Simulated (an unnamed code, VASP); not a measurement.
# Two plane-wave programs on Al3SiNO

```
Al Si N O
1.0
     4.92964    0.00000    1.31355
     0.00000    4.76962    0.00000
    -1.22109    0.00000    3.37661
Al Si N O
3 1 1 1
Direct
  0.24955 0.00000 0.13015
  0.75045 0.00000 0.86985
  0.50000 0.50000 0.00000
  0.00000 0.50000 0.00000
  0.00000 0.50000 0.50000
  0.50000 0.00000 0.50000
```

Change from the starting cell: species swapped into the LaAlCuNi3 type (P2/m, No. 10).

Alike in both runs: functional PBE; k mesh 4 × 4 × 4; occupations gaussian, width 0.1 eV; no spin polarisation.

The unnamed code relaxed the structure, and its values are those at the end. VASP's run is a single point on that final structure, the one shown.

|  | VASP | unnamed code |
| --- | --- | --- |
| version | VASP 6.6.1 | unnamed code |
| potentials or method | VASP PAW PBE potentials, release 64 (Al, Si, N, O) | scalar-relativistic, plane waves, PAW |
| plane-wave cutoff (eV) | 520 | 420 |
| valence electrons in the cell | 24 | 24 |

|  | VASP | unnamed code | unnamed code less VASP |
| --- | --- | --- | --- |
| gap on the k mesh at the Fermi level (eV) | none | none | - |
| pressure (GPa) | 0.1 | 0.2 | +0.09 |
| rms of the force components (eV/Å) | 0.016 | 0.009 | -0.0078 |

A gap of «none» marks a metal or a gap that the smearing closes.

The k mesh is coarse, so the values compare programs but aren't converged.

Run times:

|  | unnamed code | VASP |
| --- | --- | --- |
| wall time | 67 s | not given |
| run on | 1 thread | 1 core |
| processor | Arm Neoverse V2 | Intel Xeon 6975P-C (Granite Rapids) |
| launch command | `dft run input.yaml --threads 1 --pin off --max-ram 2560MiB --backend cpu --events-out ev --progress --plain --runs-dir out` | `mpirun -np 1 vasp_std > vasp.out` |

Each time is that of a single run on a shared host, so it is rough. The unnamed code's time covers its whole relaxation, of 22 steps. The unnamed code was a development build.
